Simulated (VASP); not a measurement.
Crystal: NbWS4.

```
Nb W S
1.0
     1.62500    0.93819   13.30000
    -1.62500    0.93819   13.30000
     0.00000   -1.87639   13.30000
Nb W S
1 1 4
Direct
  0.00000 0.00000 0.00000
  0.50000 0.50000 0.50000
  0.87260 0.87260 0.87260
  0.79400 0.79400 0.79400
  0.37260 0.37260 0.37260
  0.29400 0.29400 0.29400
```

```yaml
Program: VASP 6.6.1
Task: relaxation of cell and atoms
Functional: PBE
Potentials_or_basis: VASP PAW PBE potentials, release 64 (Nb_sv, W_sv, S)
Cutoff: 600 eV
k_mesh: 4 × 4 × 4
Occupations: gaussian, width 0.15 eV
Spin: no spin polarisation
```

At the start: pressure 1.0 GPa; volume 20.28 Å³/atom.

**Question.** Where does the relaxation end?

**Answer.** Over 5 steps the energy falls by 5.4 meV/atom and the volume is 20.46 Å³/atom (+0.9 %); space group R3m (No. 160, to 0.1 Å) before and after.

The path:
```tsv
step	energy change (eV)	largest force (eV/Å)	pressure (GPa)	volume (Å³)
1	0.0000	0.5872	1.01	121.66
2	-0.0246	0.3179	-1.51	123.92
3	-0.0261	0.3393	-1.05	123.48
4	-0.0264	0.3512	0.99	122.06
5	-0.0326	0.0279	-0.03	122.75
```

Final structure:
```cif
data_structure
_symmetry_space_group_name_H-M 'P 1'
_symmetry_Int_Tables_number 1
_cell_length_a 13.4434
_cell_length_b 13.4434
_cell_length_c 13.4434
_cell_angle_alpha 13.942
_cell_angle_beta 13.942
_cell_angle_gamma 13.942
_cell_volume 122.75
loop_
_atom_site_label
_atom_site_type_symbol
_atom_site_fract_x
_atom_site_fract_y
_atom_site_fract_z
_atom_site_occupancy
Nb1 Nb 0.99997 0.99997 0.99997 1
W1 W 0.49997 0.49997 0.49997 1
S1 S 0.87188 0.87188 0.87188 1
S2 S 0.79474 0.79474 0.79474 1
S3 S 0.37332 0.37332 0.37332 1
S4 S 0.29331 0.29331 0.29331 1
```

Caveat: the k points lie up to 0.56 Å⁻¹ apart in the final cell, too coarse for converged energies and pressures of a metal; an odd number of electrons without spin polarisation forces a metal; a magnetic or distorted state may lie lower.

Cost: the PBE cell relaxation behind this (6 atoms in its input) took 49 min of wall time on one MPI rank of AMD EPYC 9R45 (Zen 5). Launch command: `mpirun -np 1 vasp_std > vasp.out`. The host was shared, so the time is rough.
